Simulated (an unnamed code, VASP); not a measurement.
# SnO: VASP beside the unnamed code

```
CELL_PARAMETERS angstrom
3.97338 -0.00002 0.00000
0.00002 3.97338 0.00000
0.00000 0.00000 30.63492
ATOMIC_POSITIONS crystal
Sn 0.75000 0.25000 0.46313
Sn 0.25000 0.75000 0.53687
O 0.25000 0.25000 0.50000
O 0.75000 0.75000 0.50000
```

Alike in both runs: functional PBE; dispersion D3(BJ); k mesh 6 × 6 × 1; occupations gaussian, width 0.02 eV; no spin polarisation.

The unnamed code relaxed the structure, and its values are those at the end. VASP's run is a single point on that final structure, the one shown.

|  | VASP | unnamed code |
| --- | --- | --- |
| version | VASP 6.6.1 | unnamed code |
| potentials or method | VASP PAW PBE potentials, release 64 (Sn_d, O_h) | scalar-relativistic, plane waves, PAW |
| plane-wave cutoff (eV) | 1000 | 420 |
| valence electrons in the cell | 40 | 40 |

VASP gave:

- gap on the k mesh at the Fermi level (eV): 2.50
- rms of the force components (eV/Å): 0.031

Problem. Estimate the unnamed code's values.

Solution. gap on the k mesh at the Fermi level (eV): 2.55; rms of the force components (eV/Å): 0.004.

The unnamed code's warnings: stress scf threshold loose, structure snapped to symmetry.

Run times:

|  | VASP | unnamed code |
| --- | --- | --- |
| wall time | not given | 23 s |
| run on | 1 core | 2 threads |
| processor | AMD EPYC 7R43 (Zen 3) | Arm Neoverse N1 |
| launch command | `mpirun -np 1 vasp_std > vasp.out` | `dft run input.yaml --threads 2 --pin off --max-ram 5120MiB --backend cpu --events-out ev --progress --plain --runs-dir out` |

Each time is that of a single run on a host shared with other jobs, which can slow it. The unnamed code's time covers its whole relaxation, of 3 steps. The unnamed code was a development build.
